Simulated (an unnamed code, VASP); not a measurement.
## One calculation of Pb2Se, two programs

```
Pb Se
1.0
     5.91038    0.00000    0.00000
     0.00000    5.91038    0.00000
     0.00000    0.00000    5.91038
Pb Se
4 2
Direct
  0.25000 0.25000 0.25000
  0.75000 0.75000 0.25000
  0.25000 0.75000 0.75000
  0.75000 0.25000 0.75000
  0.00000 0.00000 0.00000
  0.50000 0.50000 0.50000
```

Alike in both runs: task relaxation of cell and atoms; functional PBEsol; k mesh 4 × 4 × 4; occupations gaussian, width 0.1 eV; no spin polarisation.

```csv
,VASP,unnamed code
version,VASP 6.6.1,unnamed code
potentials or method,"VASP PAW PBE potentials, release 64 (Pb_d, Se), cutoff 600 eV","scalar-relativistic, plane waves, PAW"
valence electrons in the cell,68,88
```

|  | VASP | unnamed code | unnamed code less VASP |
| --- | --- | --- | --- |
| gap on the k mesh at the Fermi level, each at its own relaxed structure (eV) | none | none | - |
| relaxed volume (Å³/atom) | 43.83 | 43.82 | -0.008 |
| relaxed cell length with the largest relative difference (Å) | 6.407 | 6.406 | -0.0004 |

VASP's potentials were made for PBE, not for PBEsol. A gap of «none» marks a metal or a gap that the smearing closes. VASP's potentials hold 68 valence electrons a cell and the unnamed code's 88, so a difference there can come from the potentials and not from the codes.

Spin-orbit coupling is off throughout. Noted on VASP's run: the volume moved by over 15 %.

Time and hardware:

- unnamed code: 46 s of wall time on 1 thread of an Arm Neoverse V1, started by `dft run input.yaml --threads 1 --pin off --max-ram 2560MiB --backend cpu --events-out ev --progress --plain --runs-dir out`.

Each run was timed once on a host shared with other jobs, which can slow it. The unnamed code's time covers its whole relaxation, of 5 steps. The unnamed code was a development build.
